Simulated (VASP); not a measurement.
# Co (Fddd) in VASP: notebook, part 2 of 2

VASP 6.6.1. The steps go on from the part before.

**3. Single point, BLYP**

This run uses another cell than the first one, of 11.88 Å³/atom, 1.042 times its volume.

Contents of INCAR:

```
PREC = Accurate ; ENCUT = 520
EDIFF = 1E-6 ; ISMEAR = -1
SIGMA = 0.1 ; LREAL = False
LASPH = True ; NELM = 100
ALGO = Normal ; ISIF = 2
LWAVE = False ; LCHARG = False
GGA = B5 ; ALDAX = 1.0
AGGAX = 1.0 ; AGGAC = 1.0
ALDAC = 0.0 ; NBANDS = 16
```

Contents of KPOINTS:

```
regular mesh
0
Gamma
  16 16 11
```

Contents of POSCAR:

```
Co
1.0
   -2.1852704257      2.1852878075      1.2436745976
    2.1852878075     -2.1852704257      1.2436745976
    2.1861896345      2.1861896345     -1.2436427628
Co
2
Direct
    0.0000023959      0.9999976041      1.0000000000
    0.7499976041      0.2500023959      0.5000000000
```

Potentials or basis: VASP PAW PBE potentials, release 64 (Co).

Launch:

```console
> cat potpaw_PBE.64/Co/POTCAR > POTCAR
> mpirun -np 1 vasp_std > vasp.out
```

OUTCAR:

```text
PREC = Accurate
   ENCUT = 520
   EDIFF = 1E-6
   ISMEAR = -1
   LREAL = False
   LASPH = True
   NELM = 100
   ISIF = 2
   GGA = B5

 ion  position               nearest neighbor table
   1  0.000  1.000  0.000-   2 2.27   2 2.27   2 2.27   2 2.27   2 2.87   2 2.87   2 2.87   2 2.87

   2  0.750  0.250  0.500-   1 2.27   1 2.27   1 2.27   1 2.27   1 2.87   1 2.87   1 2.87   1 2.87

  LATTYP: Found a base centered monoclinic cell.
 ALAT       =     2.4873491953
 B/A-ratio  =     2.4849356657
 C/A-ratio  =     1.3397761762
 COS(beta)  =    -0.3731779428

  Lattice vectors:

 A1 = (  -2.1852704257,   2.1852878075,   1.2436745976)
 A2 = (   2.1852878075,  -2.1852704257,   1.2436745976)
 A3 = (   2.1861896345,   2.1861896345,  -1.2436427628)

Analysis of symmetry for initial positions (statically):
=====================================================================
 Subroutine PRICEL returns:
 Original cell was already a primitive cell.

 Routine SETGRP: Setting up the symmetry group for a
 base centered monoclinic supercell.

 Subroutine GETGRP returns: Found  4 space group operations
 (whereof  2 operations were pure point group operations)
 out of a pool of  4 trial point group operations.

The static configuration has the point symmetry C_2 .
 The point group associated with its full space group is C_2h.

Analysis of symmetry for dynamics (positions and initial velocities):
=====================================================================
 Subroutine PRICEL returns:
 Original cell was already a primitive cell.

 Routine SETGRP: Setting up the symmetry group for a
 base centered monoclinic supercell.

 Subroutine GETGRP returns: Found  4 space group operations
 (whereof  2 operations were pure point group operations)
 out of a pool of  4 trial point group operations.

The dynamic configuration has the point symmetry C_2 .
 The point group associated with its full space group is C_2h.

 Subroutine INISYM returns: Found  4 space group operations
 (whereof  2 operations are pure point group operations),
 and found     1 'primitive' translations

----------------------------------------------------------------------------------------

                                     Primitive cell

  volume of cell :      23.7664

  direct lattice vectors                    reciprocal lattice vectors
    -2.185270426  2.185287807  1.243674598    -0.000051029  0.228752696  0.402032825
     2.185287807 -2.185270426  1.243674598     0.228752696 -0.000051029  0.402032825
     2.186189634  2.186189634 -1.243642763     0.228707521  0.228707521 -0.000003196

  length of vectors
     3.331308473  3.331308473  3.332491194     0.462556149  0.462556149  0.323441278

  position of ions in fractional coordinates (direct lattice)
     0.000002396  0.999997604  0.000000000
     0.749997604  0.250002396  0.500000000

  ion indices of the primitive-cell ions
   primitive index   ion index
                 1           1
                 2           2

----------------------------------------------------------------------------------------

 KPOINTS: regular mesh

Automatic generation of k-mesh.
 Grid dimensions read from file:
 generate k-points for:   16   16   11

 Generating k-lattice:

  Cartesian coordinates                     Fractional coordinates (reciprocal lattice)
    -0.000003189  0.014297043  0.025127052     0.062500000 -0.000000000  0.000000000
     0.014297043 -0.000003189  0.025127052    -0.000000000  0.062500000  0.000000000
     0.020791593  0.020791593 -0.000000291    -0.000000000 -0.000000000  0.090909091

  Length of vectors
     0.028909759  0.028909759  0.029403753

  Shift w.r.t. Gamma in fractional coordinates (k-lattice)
     0.000000000  0.000000000  0.000000000

 Subroutine IBZKPT returns following result:
 ===========================================

 Found    753 irreducible k-points:

 Following reciprocal coordinates:
            Coordinates               Weight
  0.000000  0.000000  0.000000      1.000000
  0.062500 -0.000000 -0.000000      4.000000
  0.125000 -0.000000 -0.000000      4.000000
  0.187500 -0.000000 -0.000000      4.000000
  0.250000 -0.000000 -0.000000      4.000000
  0.312500  0.000000 -0.000000      4.000000
[... 16 lines left out ...]
 -0.125000  0.062500  0.000000      4.000000
 -0.062500  0.062500  0.000000      2.000000
 [... further k-points ...]
   k-points           NKPTS =    753   k-points in BZ     NKDIM =    753   number of bands    NBANDS=     16
   number of dos      NEDOS =    301   number of ions     NIONS =      2
   total plane-waves  NPLWV =  21952
   dimension x,y,z NGX =    28 NGY =   28 NGZ =   28
   dimension x,y,z NGXF=    56 NGYF=   56 NGZF=   56
   ions per type =               2
   NGX,Y,Z   is equivalent  to a cutoff of  13.97, 13.97, 13.97 a.u.
   NGXF,Y,Z  is equivalent  to a cutoff of  27.95, 27.95, 27.94 a.u.
 SYSTEM =  unknown system
   PREC   = accura    normal or accurate (medium, high low for compatibility)
   ISTART =      0    job   : 0-new  1-cont  2-samecut
   ICHARG =      2    charge: 1-file 2-atom 10-const
   ISPIN  =      1    spin polarized calculation?
   LNONCOLLINEAR =      F non collinear calculations
   LSORBIT =      F    spin-orbit coupling
   LASPH  =      T    aspherical Exc in radial PAW
   ENCUT  =  520.0 eV  38.22 Ry    6.18 a.u.   6.19  6.19  6.20*2*pi/ulx,y,z
   NELM   =    100;   NELMIN=  2; NELMDL= -5     # of ELM steps
   EDIFF  = 0.1E-05   stopping-criterion for ELM
   LREAL  =      F    real-space projection
   EDIFFG = 0.1E-04   stopping-criterion for IOM
   NSW    =      0    number of steps for IOM
   IBRION =     -1    ionic relax: 0-MD 1-quasi-New 2-CG
   NFREE  =      0    steps in history (QN), initial steepest desc. (CG)
   ISIF   =      2    stress and relaxation
   ISYM   =      2    0-nonsym 1-usesym 2-fastsym
   POTIM  = 0.5000    time-step for ionic-motion
   TEBEG  =    0.0;   TEEND  =   0.0 temperature during run
   PSTRESS=    0.0 pullay stress
   NELECT =      18.0000    total number of electrons
   NUPDOWN=      -1.0000    fix difference up-down
   EMIN   =  10.00;   EMAX   =-10.00  energy-range for DOS
   EFERMI =   0.00;   METHOD = LEGACY
   ISMEAR =    -1;   SIGMA  =   0.10  broadening in eV -4-tet -1-fermi 0-gaus
   EFERMI_NEDOS =   21; number of points for ismear=-14 and -15
   IALGO  =     38    algorithm
   IMIX   =      4    mixing-type and parameters
     AMIX     =   0.40;   BMIX     =  1.00
     AMIX_MAG =   1.60;   BMIX_MAG =  1.00
  volume/ion in A,a.u.               =      11.88        80.19
  Fermi-wavevector in a.u.,A,eV,Ry     =   1.492260  2.819963 30.298009  2.226841
  Thomas-Fermi vector in A             =   2.604811
   LORBIT       =      0    0 simple, 1 ext, 2 COOP (PROOUT), +10 PAW based schemes
   GGA     = B5    functional components
   LHFCALC =     F    Hartree Fock is set to
   AEXX    =    0.0000 exact exchange contribution
   IVDW    =     0    specifies the selected vdW correction
   LEPSILON=     F    determine dielectric tensor
   LRPA    =     F    only Hartree local field effects (RPA)
 non-spin polarized calculation
  energy-cutoff  :      520.00
  volume of cell :       23.77
 maximum number of plane-waves:       658
 NGX is ok and might be reduce to    28
   NGX = 13   NGY = 13   NGZ = 13

 number of electron      17.9999998 magnetization

 Free energy of the ion-electron system (eV)
  ---------------------------------------------------
  ext. energy  EPLUGINS =         0.00000000
  ---------------------------------------------------
  free energy    TOTEN  =       -10.96334001 eV

  energy without entropy =      -10.80169302  energy(sigma->0) =      -10.88251652

 E-fermi :   9.3860     XC(G=0): -12.2153

 val. band max:        9.3855582886   @ k =  -0.1250   0.3125   0.2727
 cond. band min:       9.3871067075   @ k =   0.5000   0.1875   0.4545
 fundamental gap:      0.0015484188
 Fermi energy:         9.3860214297

 k-point     1 :       0.0000    0.0000    0.0000
  band No.  band energies     occupation
      1       1.3586      2.00000
      2       5.2594      2.00000
      3       6.2314      2.00000
      4       6.8139      2.00000
      5       7.2641      2.00000
      6       8.7872      1.99500
[... 8 lines left out ...]
     15      23.8935      0.00000
     16      31.9774      0.00000
[... 419 lines left out ...]
 k-point    24 :      -0.0625    0.0625    0.0000
  band No.  band energies     occupation
      1       1.4256      2.00000
      2       5.2888      2.00000
      3       6.2478      2.00000
      4       6.7941      2.00000
      5       7.2395      2.00000
      6       8.7788      1.99540
[... 8 lines left out ...]
     15      24.2468      0.00000
     16      31.4033      0.00000

 [... further k-points ...]
[... 5 lines left out ...]
  --------------------------------------------------------------------------------------
  -------------------------------------------------------------------------------------
  Total       -0.0478406     -0.0478406     -0.0466610      0.0006014     -0.0000171     -0.0000171
  in kB       -3.2251065     -3.2251065     -3.1455850      0.0405442     -0.0011553     -0.0011561
  external PRESSURE =      -3.1985993 kB  Pullay stress =       0.0000000 kB

 VOLUME and BASIS-vectors are now :
 -----------------------------------------------------------------------------
  energy-cutoff  :      520.00
  volume of cell :       23.77
      direct lattice vectors                 reciprocal lattice vectors
    -2.185270426  2.185287807  1.243674598    -0.000051029  0.228752696  0.402032825
     2.185287807 -2.185270426  1.243674598     0.228752696 -0.000051029  0.402032825
     2.186189634  2.186189634 -1.243642763     0.228707521  0.228707521 -0.000003196

 POSITION                                       TOTAL-FORCE (eV/Angst)
 -----------------------------------------------------------------------------------
      2.18528     -2.18526      1.24367        -0.000107      0.000107     -0.000000
      0.00047      2.18573      0.62185         0.000107     -0.000107      0.000000
 -----------------------------------------------------------------------------------
    total drift:                               -0.000000     -0.000000      0.000000

  FREE ENERGIE OF THE ION-ELECTRON SYSTEM (eV)
  ---------------------------------------------------
  free  energy   TOTEN  =       -10.9633400131 eV

  energy  without entropy=      -10.8016930238  energy(sigma->0) =      -10.88251652
```

OSZICAR:

```text
N       E                     dE             d eps       ncg     rms          rms(c)
DAV:   1     0.840337566858E+02    0.84034E+02   -0.80333E+03 24552   0.145E+03
DAV:   2    -0.101172563646E+02   -0.94151E+02   -0.86414E+02 24280   0.240E+02
DAV:   3    -0.125983797098E+02   -0.24811E+01   -0.24131E+01 29336   0.544E+01
DAV:   4    -0.126444021863E+02   -0.46022E-01   -0.46002E-01 35464   0.563E+00
DAV:   5    -0.126446468596E+02   -0.24467E-03   -0.24466E-03 30208   0.451E-01    0.114E+01
DAV:   6    -0.113976765469E+02    0.12470E+01   -0.95326E+00 25712   0.606E+01    0.500E+00
DAV:   7    -0.109853732118E+02    0.41230E+00   -0.15739E+00 27192   0.238E+01    0.157E+00
DAV:   8    -0.109660303133E+02    0.19343E-01   -0.14455E-02 38776   0.158E+00    0.536E-01
DAV:   9    -0.109634489455E+02    0.25814E-02   -0.18424E-03 36432   0.527E-01    0.153E-01
DAV:  10    -0.109633524619E+02    0.96484E-04   -0.11304E-04 29608   0.146E-01    0.471E-02
DAV:  11    -0.109633392726E+02    0.13189E-04   -0.48968E-06 31904   0.210E-02    0.595E-03
DAV:  12    -0.109633400131E+02   -0.74052E-06   -0.15101E-07 16384   0.491E-03
   1 F= -.10963340E+02 E0= -.10882517E+02  d E =-.161647E+00
```

Run time: 3.5 min. Hardware: 1 thread of Intel Xeon Platinum 8559C (Emerald Rapids), shared host; peak memory 0.35 GiB.

What came out:

```
Free energy            : -10.9633 eV
Pressure               : -0.3 GPa
Band gap on the k mesh : zero (band 9 reaches 10.03 eV, above the bottom of band 10 at 8.83 eV)
```

Levels at points of the mesh, in eV from the Fermi level:
```tsv
k point	band 5	band 6	band 7	band 8	band 9	band 10	band 11	band 12	band 13	band 14
(0.00, 0.00, 0.00)	-2.12	-0.60	-0.60	-0.54	-0.54	0.52	1.10	7.08	7.09	13.50
(0.50, 0.00, 0.00)	-1.37	-1.17	-0.94	-0.33	0.26	0.35	1.76	4.80	8.14	8.64
(0.50, 0.50, 0.00)	-2.02	-2.02	-0.78	-0.78	0.00	0.00	0.33	0.33	13.35	13.35
```

Caveat: the PAW data sets were made with another functional, which shifts forces and pressure a little; the run has no spin polarisation. Spin polarisation is off, so any magnetic state and its effect on volume and gap are missing.
